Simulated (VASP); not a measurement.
Set up this calculation in VASP 6.6.1, as the native input.

| Property | Result |
| --- | --- |
| Task | single point |
| Functional | PBE |
| Potentials or basis | VASP PAW PBE potentials, release 64 (Mg, Ga_d, C, N) |
| Cutoff | 520 eV |
| k mesh | 4 × 4 × 4 |
| Occupations | gaussian, width 0.1 eV |
| Spin | collinear spin, ferromagnetic start |
| Starting moments | [0.0, 0.0, 1.0, 1.0, 1.0, 1.0, 1.0, 1.0, 1.0, 1.0, 1.0, 1.0, 1.0, 1.0] μB |
| Dipole correction | no |
| Further INCAR settings | ALGO = Normal; EDIFF = 1e-06; NBANDS = 52 |

The structure of MgGaC6N6 lies in POSCAR:

```
MgGaC6N6
1.0
    0.0000000000      5.4700101925      5.4700101925
    5.4700101925      0.0000000000      5.4700101925
    5.4700101925      5.4700101925      0.0000000000
Mg Ga C N
1 1 6 6
Direct
    0.0000000000      0.0000000000      0.0000000000
    0.5000000000      0.5000000000      0.5000000000
    0.7920688755      0.2079311245      0.2079311245
    0.2079311245      0.7920688755      0.2079311245
    0.2079311245      0.2079311245      0.7920688755
    0.2079311245      0.7920688755      0.7920688755
    0.7920688755      0.2079311245      0.7920688755
    0.7920688755      0.7920688755      0.2079311245
    0.6855576630      0.3144423370      0.3144423370
    0.3144423370      0.6855576630      0.3144423370
    0.3144423370      0.3144423370      0.6855576630
    0.3144423370      0.6855576630      0.6855576630
    0.6855576630      0.3144423370      0.6855576630
    0.6855576630      0.6855576630      0.3144423370
```

These files were run (other wordings do the same):

INCAR

```
SYSTEM = MgGaC6N6
  PREC = Accurate
  ENCUT = 520
  EDIFF = 1E-6
  ISMEAR = 0
  SIGMA = 0.1
  LREAL = .FALSE.
  LASPH = .TRUE.
  NELM = 150
  ALGO = Normal
  ISIF = 2
  LWAVE = .FALSE.
  LCHARG = .FALSE.
  ISPIN = 2
  MAGMOM = 0 0 1 1 1 1 1 1 1 1 1 1 1 1
  LORBIT = 11
  GGA = PE
  NBANDS = 52
```

KPOINTS

```
regular mesh
0
G
  4 4 4
  0 0 0
```

Potentials or basis: VASP PAW PBE potentials, release 64 (Mg, Ga_d, C, N).

Command:

```bash
$ cat potpaw_PBE.64/Mg/POTCAR potpaw_PBE.64/Ga_d/POTCAR potpaw_PBE.64/C/POTCAR potpaw_PBE.64/N/POTCAR > POTCAR
$ mpirun -np 1 vasp_std > vasp.out
```

Results of the run:

| Quantity | Value |
| --- | --- |
| Pressure | 0.5 GPa |
| Largest force | 0.372 eV/Å |
| Band gap on the k mesh | zero (filled and empty bands overlap) |
| Net moment | 0.99 μB per cell |
| Site moments | Mg +0.01; Ga +0.01; C +0.09; N +0.03 μB |
| Valence electrons inside the program's atomic spheres | Mg 0.35; Ga 11.56; C 2.55; N 3.91 |

It used 470 s of CPU time on 1 thread of Intel(R) Xeon(R) Processor (Emerald Rapids), with other jobs on the host.
